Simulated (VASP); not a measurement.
Here is a VASP 6.6.1 calculation.

Contents of POSCAR:

```
MnSb
1.0
    0.0000000000      2.7950160000      2.7950160000
    2.7950160000      0.0000000000      2.7950160000
    2.7950160000      2.7950160000      0.0000000000
Sb Mn
1 1
Direct
    0.5000000000      0.5000000000      0.5000000000
    0.0000000000      0.0000000000      0.0000000000
```

File INCAR.step1:

```
SYSTEM = MnSb
PREC     = Accurate       ! precision mode
ENCUT    = 600            ! plane-wave cutoff, eV
ISMEAR   = -1             ! smearing method
SIGMA    = 0.05           ! smearing width, eV
LREAL    = .FALSE.        ! projectors in reciprocal space
LASPH    = .TRUE.         ! aspherical terms in the spheres
NELM     = 150            ! most SCF steps
ISPIN    = 2              ! spin polarisation
MAGMOM   = 0 4            ! initial moments
LMAXMIX  = 4              ! l up to which the mixer works
LDAU     = .TRUE.         ! DFT+U
LDAUTYPE = 2            
LDAUL    = -1 2           ! shell
LDAUU    = 0 5            ! U, eV
LDAUJ    = 0 0          
GGA      = PE             ! functional
ALGO     = Normal         ! electronic algorithm
EDIFF    = 1E-4           ! SCF threshold, eV
LWAVE    = .TRUE.         ! write WAVECAR
LCHARG   = .FALSE.        ! write CHGCAR
```

File INCAR.step2:

```
SYSTEM = MnSb
PREC     = Accurate       ! precision mode
ENCUT    = 600            ! plane-wave cutoff, eV
EDIFF    = 1E-7           ! SCF threshold, eV
ISMEAR   = -1             ! smearing method
SIGMA    = 0.05           ! smearing width, eV
LREAL    = .FALSE.        ! projectors in reciprocal space
LASPH    = .TRUE.         ! aspherical terms in the spheres
NELM     = 150            ! most SCF steps
ALGO     = Normal         ! electronic algorithm
ISIF     = 3              ! what is computed and relaxed
LWAVE    = .FALSE.        ! write WAVECAR
LCHARG   = .FALSE.        ! write CHGCAR
ISPIN    = 2              ! spin polarisation
MAGMOM   = 0 4            ! initial moments
LORBIT   = 11             ! projections on sites
LMAXMIX  = 4              ! l up to which the mixer works
LDAU     = .TRUE.         ! DFT+U
LDAUTYPE = 2            
LDAUL    = -1 2           ! shell
LDAUU    = 0 5            ! U, eV
LDAUJ    = 0 0          
LDAUPRINT= 1            
METAGGA  = R2SCAN         ! meta-GGA
LMIXTAU  = .TRUE.       
IBRION   = 2              ! ionic algorithm
NSW      = 60             ! ionic steps
EDIFFG   = -0.01          ! ionic threshold
ISTART   = 1
```

Contents of KPOINTS:

```
Automatic mesh
0
G
  8 8 8
  0 0 0
```

Potentials or basis: VASP PAW PBE potentials, release 64 (Sb, Mn_pv).

Run with:

```bash
$ cat potpaw_PBE.64/Sb/POTCAR potpaw_PBE.64/Mn_pv/POTCAR > POTCAR
$ cp INCAR.step1 INCAR
$ mpirun -np 1 vasp_std > vasp.out
$ cp INCAR.step2 INCAR
$ mpirun -np 1 vasp_std > vasp.out
```

Task: Predict the site moments.

Result: Sb -0.32; Mn +4.57 μB.

Task: What does it give for the relaxed volume?

Result: 24.86 Å³/atom.

The path:
```csv
step,energy change (eV),largest force (eV/Å),pressure (GPa),volume (Å³)
1,0.0000,0.0000,8.81,43.67
2,-0.1331,0.0000,-1.87,51.71
3,-0.1452,0.0000,0.10,49.61
4,-0.1452,0.0000,-0.03,49.73
```

Caveat: the PAW data sets were made with another functional, which shifts forces and pressure a little; a cell with one magnetic atom can't hold antiferromagnetic order, which such compounds often take; the U is typed as a test and isn't derived for this compound. The state reached can hang on the start; a lower one may exist.

Time and hardware: the r2SCAN+U cell relaxation behind this (2 atoms in its input) took 3.8 min on one MPI rank of Intel Xeon 6975P-C (Granite Rapids). The host was shared with other jobs, which can slow a run.
